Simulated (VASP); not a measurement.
The system is InSb3.

```
In Sb
1.0
     5.25000    0.00000    0.00000
     0.00000    5.25000    0.00000
     0.00000    0.00000    5.25000
In Sb
1 3
Direct
  0.00000 0.00000 0.00000
  0.50000 0.00000 0.00000
  0.00000 0.00000 0.50000
  0.00000 0.50000 0.00000
```

```yaml
Program: VASP 6.6.1
Task: relaxation of cell and atoms
Functional: PBE
Potentials_or_basis: VASP PAW PBE potentials, release 64 (In_d, Sb)
Cutoff: 500 eV
k_mesh: 3 × 3 × 3
Occupations: methfessel-paxton, width 0.02 eV
Spin: no spin polarisation
```

At the start: pressure 13.6 GPa; volume 36.18 Å³/atom.

**Question.** How do energy, volume and symmetry change on relaxing?

**Answer.** Over 4 steps the energy falls by 382.3 meV/atom and the volume is 47.86 Å³/atom (+32.3 %); space group Pm-3m (No. 221, to 0.1 Å) before and after.

The path:
| step | energy change (eV) | largest force (eV/Å) | pressure (GPa) | volume (Å³) |
| --- | --- | --- | --- | --- |
| 1 | 0.0000 | 0.0000 | 13.65 | 144.70 |
| 2 | -1.2764 | 0.0000 | -2.53 | 219.30 |
| 3 | -1.5288 | 0.0000 | 0.12 | 190.36 |
| 4 | -1.5290 | 0.0000 | -0.03 | 191.43 |

Final structure:
```
In Sb
1.0
     5.76325    0.00000    0.00000
     0.00000    5.76325    0.00000
     0.00000    0.00000    5.76325
In Sb
1 3
Cartesian
  0.0000 0.0000 0.0000
  2.8816 0.0000 0.0000
  0.0000 0.0000 2.8816
  0.0000 2.8816 0.0000
```

Caveat: the k points lie up to 0.36 Å⁻¹ apart in the final cell; the volume moved by over 15 % at a fixed basis, so the end points are rough.

Time and hardware: the PBE cell relaxation behind this (4 atoms in its input) took 52 s of wall time on one MPI rank of Intel Xeon (Emerald Rapids). The command was `mpirun -np 1 vasp_std > vasp.out`. The host was shared with other jobs.
